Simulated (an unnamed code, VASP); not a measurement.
Si: VASP beside the unnamed code

The input INCAR:

```
ALGO = Normal
EDIFF = 1E-6
ENCUT = 500
GGA_COMPAT = F
ISIF = 2
ISMEAR = -1
LASPH = T
LCHARG = T
LELF = T
LREAL = F
LVHAR = T
LWAVE = F
NBANDS = 11
NELM = 120
PREC = Accurate
SIGMA = 0.6
```

The input KPOINTS:

```
k-points
0
Gamma
  10 10 10
```

POSCAR

```
Si
1.0
    0.0000000000      2.7016643793      2.7016643793
    2.7016643793      0.0000000000      2.7016643793
    2.7016643793      2.7016643793      0.0000000000
Si
2
Direct
    0.5000000000      0.5000000000      0.5000000000
    0.7500000000      0.7500000000      0.7500000000
```

Input for the unnamed code:

```yaml
crystal:
  lattice:
    - [0.0, 2.7016643793, 2.7016643793]
    - [2.7016643793, 0.0, 2.7016643793]
    - [2.7016643793, 2.7016643793, 0.0]
  atoms:
    - { symbol: Si, position: [0.5, 0.5, 0.5] }
    - { symbol: Si, position: [0.75, 0.75, 0.75] }
hamiltonian:
  xc: lda
  pseudopotentials:
    kind: paw
    paw:
      Si: "pseudopotentials/Si.paw"
basis:
  ecutwfc: 420
  fft_grid_basis: typed
kpoints:
  mp_grid: { grid: [10, 10, 10], shift: [0, 0, 0] }
magnetization:
  spin_polarized: false
scf:
  occupations: { method: fermi_dirac, width: 0.6 }
  lower_state_search: "off"
output:
  stress: true
```

Alike in both runs: task single point; functional LDA; k mesh 10 × 10 × 10; occupations fermi-dirac, width 0.6 eV; no spin polarisation.

|  | VASP | unnamed code |
| --- | --- | --- |
| version | VASP 6.6.1 | unnamed code |
| potentials or method | VASP PAW LDA potentials, release 64 (Si), cutoff 500 eV | plane waves (420 eV) with PAW, scalar-relativistic |
| valence electrons in the cell | 8 | 8 |

The unnamed code gave:

* pressure (GPa): 0.2

Problem. What did VASP give for the same quantities?

Solution. Pressure (GPa): 0.3.

LDA's correlation is that of Perdew and Zunger in VASP and of Perdew and Wang (1992) in the unnamed code.

Time and hardware:

- unnamed code: 0.7 s of wall time on 2 threads of an Arm Neoverse V1, started by `dft run input.yaml --threads 2 --pin off --max-ram 5120MiB --backend cpu --events-out ev --progress --plain --runs-dir out`.

Each time is that of a single run on a host shared with other jobs, which can slow it. A time includes anything else that the run computed. The unnamed code was a development build.
